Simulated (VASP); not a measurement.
# SnSe2 (P-3m1) in VASP: settings compared, part 2 of 2

VASP 6.6.1. Earlier steps stand in the parts before.

## (4) Single point, PBE0

POSCAR

```
SnSe2
1.0
    3.8110000000      0.0000000000      0.0000000000
   -1.9055000000      3.3004230000      0.0000000000
    0.0000000000      0.0000000000      6.1360000000
Sn Se
1 2
Direct
    0.0000000000      0.0000000000      0.0000000000
    0.3333333333      0.6666666667      0.2490000000
    0.6666666667      0.3333333333      0.7510000000
```

INCAR.step1

```
ALGO = Normal
EDIFF = 1E-5
ENCUT = 400
GGA = PE
GGA_COMPAT = F
ISIF = 2
ISMEAR = 0
LASPH = T
LCHARG = F
LREAL = F
LWAVE = T
NBANDS = 20
NELM = 120
PREC = Accurate
SIGMA = 0.01
```

INCAR.step2

```
AEXX = 0.25
ALGO = Normal
EDIFF = 1E-6
ENCUT = 400
GGA = PE
GGA_COMPAT = F
ISIF = 2
ISMEAR = 0
ISTART = 1
LASPH = T
LCHARG = F
LHFCALC = T
LREAL = F
LWAVE = F
NBANDS = 20
NELM = 120
PREC = Accurate
PRECFOCK = Normal
SIGMA = 0.01
```

KPOINTS

```
k-points
0
Gamma
  3 3 2
```

Potentials or basis: VASP PAW PBE potentials, release 64 (Sn_d, Se).

Command:

```
$ cat potpaw_PBE.64/Sn_d/POTCAR potpaw_PBE.64/Se/POTCAR > POTCAR
$ cp INCAR.step1 INCAR
$ mpirun -np 1 vasp_std > vasp.out
$ cp INCAR.step2 INCAR
$ mpirun -np 1 vasp_std > vasp.out
```

OUTCAR:

```text
AEXX = 0.25
   EDIFF = 1E-6
   ENCUT = 400
   GGA = PE
   ISIF = 2
   ISMEAR = 0
   ISTART = 1
   LASPH = T
   LHFCALC = T
   LREAL = F
   NELM = 120
   PREC = Accurate
   PRECFOCK = Normal

 ion  position               nearest neighbor table
   1  0.000  0.000  0.000-   2 2.68   3 2.68   3 2.68   2 2.68   3 2.68   2 2.68
   2  0.333  0.667  0.249-   1 2.68   1 2.68   1 2.68
   3  0.667  0.333  0.751-   1 2.68   1 2.68   1 2.68

  LATTYP: Found a hexagonal cell.
 ALAT       =     3.8110000000
 C/A-ratio  =     1.6100760955

  Lattice vectors:

 A1 = (   3.8110000000,   0.0000000000,   0.0000000000)
 A2 = (  -1.9055000000,   3.3004230000,   0.0000000000)
 A3 = (   0.0000000000,   0.0000000000,   6.1360000000)

Analysis of symmetry for initial positions (statically):
=====================================================================
 Subroutine PRICEL returns:
 Original cell was already a primitive cell.

 Routine SETGRP: Setting up the symmetry group for a
 hexagonal supercell.

 Subroutine GETGRP returns: Found 12 space group operations
 (whereof 12 operations were pure point group operations)
 out of a pool of 24 trial point group operations.

The static configuration has the point symmetry D_3d.

Analysis of symmetry for dynamics (positions and initial velocities):
=====================================================================
 Subroutine PRICEL returns:
 Original cell was already a primitive cell.

 Routine SETGRP: Setting up the symmetry group for a
 hexagonal supercell.
[... 105 lines left out ...]
   IALGO  =     38    algorithm
   IMIX   =      1    mixing-type and parameters
     AMIX     =   0.40;   BMIX     =  1.00
     AMIX_MAG =   1.60;   BMIX_MAG =  1.00
  volume/ion in A,a.u.               =      25.73       173.61
  Fermi-wavevector in a.u.,A,eV,Ry     =   1.139116  2.152617 17.654721  1.297585
  Thomas-Fermi vector in A             =   2.275820
   LORBIT       =      0    0 simple, 1 ext, 2 COOP (PROOUT), +10 PAW based schemes
   GGA     = PE    functional components
   LHFCALC =     T    Hartree Fock is set to
   PRECFOCK=normal    Normal, Fast or Accurate (Low or Medium for compatibility)
   ENCUT4O =  -1.0   cutoff for four orbital integrals eV
   NKREDX  =     1    reduce k-point grid by
   NKREDY  =     1    reduce k-point grid by
   NKREDZ  =     1    reduce k-point grid by
   AEXX    =    0.2500 exact exchange contribution
   HFSCREEN=    0.0000 screening length (either q_TF or 0.3 A-1)
   HFSCREENC=   0.0000 screening length for correlation (either q_TF or 0.3 A-1)
   ENCUTFOCK=  -1.0 apply spherical cutoff to Coloumb kernel
   IVDW    =     0    specifies the selected vdW correction
   LEPSILON=     F    determine dielectric tensor
   LRPA    =     F    only Hartree local field effects (RPA)
 non-spin polarized calculation
 Gauss-broadening in eV      SIGMA  =   0.01
  energy-cutoff  :      400.00
  volume of cell :       77.18
 maximum number of plane-waves:      1422
 NGX is ok and might be reduce to    28

 number of electron      26.0000016 magnetization

 Free energy of the ion-electron system (eV)
  ---------------------------------------------------
  ext. energy  EPLUGINS =         0.00000000
  ---------------------------------------------------
  free energy    TOTEN  =       -15.83510749 eV

  energy without entropy =      -15.83510749  energy(sigma->0) =      -15.83510749

 E-fermi :   3.3714     XC(G=0):  -7.4532

 val. band max:        3.2544770530   @ k =   0.0000   0.0000   0.0000
 cond. band min:       5.9455467966   @ k =   0.0000   0.0000   0.0000
 fundamental gap:      2.6910697436
 Fermi energy:         3.3714432054

 k-point     1 :       0.0000    0.0000    0.0000
  band No.  band energies     occupation
      1     -20.1305      2.00000
      2     -20.1305      2.00000
      3     -20.0858      2.00000
      4     -20.0609      2.00000
      5     -20.0609      2.00000
      6     -12.0857      2.00000
[... 127 lines left out ...]
     19      14.0721      0.00000
     20      14.1536      0.00000

------------------------ aborting loop because EDIFF is reached ----------------------------------------

  FORCE on cell =-STRESS in cart. coord.  units (eV):
  Direction    XX          YY          ZZ          XY          YZ          ZX
  --------------------------------------------------------------------------------------
  -------------------------------------------------------------------------------------
  Total        2.0174906      2.0174908      0.9474785      0.0000000      0.0000000      0.0000000
  in kB       41.8820759     41.8820806     19.6691712      0.0000000      0.0000000      0.0000000
  external PRESSURE =      34.4777759 kB  Pullay stress =       0.0000000 kB

 VOLUME and BASIS-vectors are now :
 -----------------------------------------------------------------------------
  energy-cutoff  :      400.00
  volume of cell :       77.18
      direct lattice vectors                 reciprocal lattice vectors
     3.811000000  0.000000000  0.000000000     0.262398321  0.151495733  0.000000000
    -1.905500000  3.300423000  0.000000000     0.000000000  0.302991465  0.000000000
     0.000000000  0.000000000  6.136000000     0.000000000  0.000000000  0.162972621

 POSITION                                       TOTAL-FORCE (eV/Angst)
 -----------------------------------------------------------------------------------
      0.00000      0.00000      0.00000        -0.000000      0.000000      0.000000
     -0.00000      2.20028      1.52786        -0.000000     -0.000000      0.233673
      1.90550      1.10014      4.60814         0.000000      0.000000     -0.233673
 -----------------------------------------------------------------------------------
    total drift:                               -0.000004      0.000001      0.000001

  FREE ENERGIE OF THE ION-ELECTRON SYSTEM (eV)
  ---------------------------------------------------
  free  energy   TOTEN  =       -15.8351074937 eV

  energy  without entropy=      -15.8351074937  energy(sigma->0) =      -15.83510749
```

OSZICAR.step1:

```text
N       E                     dE             d eps       ncg     rms          rms(c)
DAV:   1     0.186098834967E+03    0.18610E+03   -0.10335E+04   244   0.126E+03
DAV:   2     0.968181875440E+01   -0.17642E+03   -0.16964E+03   248   0.318E+02
DAV:   3    -0.109913086627E+02   -0.20673E+02   -0.19970E+02   316   0.106E+02
DAV:   4    -0.116564668256E+02   -0.66516E+00   -0.66398E+00   268   0.196E+01
DAV:   5    -0.116725870733E+02   -0.16120E-01   -0.16118E-01   320   0.328E+00    0.525E+00
DAV:   6    -0.113738369251E+02    0.29875E+00   -0.57780E-01   364   0.795E+00    0.341E+00
DAV:   7    -0.113516900641E+02    0.22147E-01   -0.18779E-01   288   0.266E+00    0.113E+00
DAV:   8    -0.113526219186E+02   -0.93185E-03   -0.14823E-02   300   0.117E+00    0.311E-01
DAV:   9    -0.113534709672E+02   -0.84905E-03   -0.17849E-03   272   0.315E-01    0.915E-02
DAV:  10    -0.113534895168E+02   -0.18550E-04   -0.13529E-04   312   0.781E-02    0.387E-02
DAV:  11    -0.113535393009E+02   -0.49784E-04   -0.54890E-05   260   0.413E-02    0.847E-03
DAV:  12    -0.113535409375E+02   -0.16367E-05   -0.25278E-06   176   0.118E-02
   1 F= -.11353541E+02 E0= -.11353541E+02  d E =-.101648E-39
```

It took 3 min on 1 thread of Intel Xeon 8481C, shared host; peak memory 0.18 GiB.

What came out:

```
Free energy            : -15.8351 eV
Pressure               : 3.4 GPa
Largest force          : 0.234 eV/Å
Band gap on the k mesh : 2.69 eV
```

Forces on the atoms (eV/Å):
```
Sn   0.000  0.000  0.000
Se   0.000  0.000  0.234
Se   0.000  0.000 -0.234
```

Stress tensor (GPa, compression positive):
```
4.19 0.00 0.00
0.00 4.19 0.00
0.00 0.00 1.97
```

Caveat: the k points lie up to 0.63 Å⁻¹ apart; the PAW data sets were made with another functional, which shifts forces and pressure a little; spin-orbit coupling is left out, which moves the levels of the heavy elements; this functional lacks dispersion, which binds layers or chains, so the pressure and a relaxed spacing across them are unreliable. A k mesh can miss the band edges.

## (5) Overview

| level | cutoff (eV) | grid for exact exchange (PRECFOCK) | share of exact exchange | gap on the mesh (eV) | pressure (GPa) | largest force (eV/Å) |
| --- | --- | --- | --- | --- | --- | --- |
| B3LYP | 400 | Normal | 0.2 | 2.30 | 7.6 | 0.56 |
| PBE | 500 | - | - | 1.07 | 6.9 | 0.70 |
| PBE0 | 400 | Normal | 0.25 | 2.69 | 3.4 | 0.23 |

Alike in all rows: task single point; potentials or basis VASP PAW PBE potentials, release 64 (Sn_d, Se); no spin polarisation; cell as given; k mesh 3 × 3 × 2; smearing gaussian 0.01 eV.

Caveats: all runs use coarse meshes; spin-orbit coupling is left out, which moves the levels of the heavy elements; this functional lacks dispersion, which binds layers or chains, so the pressure and a relaxed spacing across them are unreliable; the PAW data sets were made with another functional, which shifts forces and pressure a little (at least some runs).

Absolute energies hang on the potentials; compare differences alone.
